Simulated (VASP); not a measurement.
Wanted: the native input for a VASP 6.6.1 run.

* Task: single point
* Functional: PBE
* Potentials or basis: VASP PAW PBE potentials, release 64 (Co, Si)
* Cutoff: 600 eV
* k mesh: 14 × 14 × 14
* Occupations: gaussian, width 0.1 eV
* Spin: no spin polarisation
* Dipole correction: no
* Further INCAR settings: ALGO = Normal; EDIFF = 1e-06; NBANDS = 16

The structure of CoSi2 lies in POSCAR:

```
CoSi2
1.0
    0.0000000000      2.6802275335      2.6802275335
    2.6802275335      0.0000000000      2.6802275335
    2.6802275335      2.6802275335      0.0000000000
Co Si
1 2
Direct
    0.0000000000      0.0000000000      0.0000000000
    0.2500000000      0.2500000000      0.2500000000
    0.7500000000      0.7500000000      0.7500000000
```

These files were run (other wordings do the same):

INCAR

```
ALGO     = Normal         # electronic algorithm
EDIFF    = 1E-6           # SCF threshold, eV
ENCUT    = 600            # plane-wave cutoff, eV
GGA      = PE             # functional
GGA_COMPAT= False        
ISIF     = 2              # what is computed and relaxed
ISMEAR   = 0              # smearing method
LASPH    = True           # aspherical terms in the spheres
LCHARG   = True           # write CHGCAR
LELF     = True           # ELF
LREAL    = False          # projectors in reciprocal space
LVHAR    = True         
LWAVE    = False          # write WAVECAR
NBANDS   = 16             # bands
NELM     = 120            # most SCF steps
PREC     = Accurate       # precision mode
SIGMA    = 0.1            # smearing width, eV
```

KPOINTS

```
k-points
0
Gamma
  14 14 14
```

Potentials or basis: VASP PAW PBE potentials, release 64 (Co, Si).

Run with:

```sh
$ cat potpaw_PBE.64/Co/POTCAR potpaw_PBE.64/Si/POTCAR > POTCAR
$ mpirun -np 1 vasp_std > vasp.out
```

Results of the run:

```
Pressure               : -0.3 GPa
Band gap on the k mesh : zero (an odd number of electrons rules out a gap without spin polarisation)
```

Caveat: an odd number of electrons without spin polarisation forces a metal; a magnetic or distorted state may lie lower.

Wall time 65 s on 1 thread of Intel Xeon 8481C, on a shared host, peak memory 0.22 GiB.
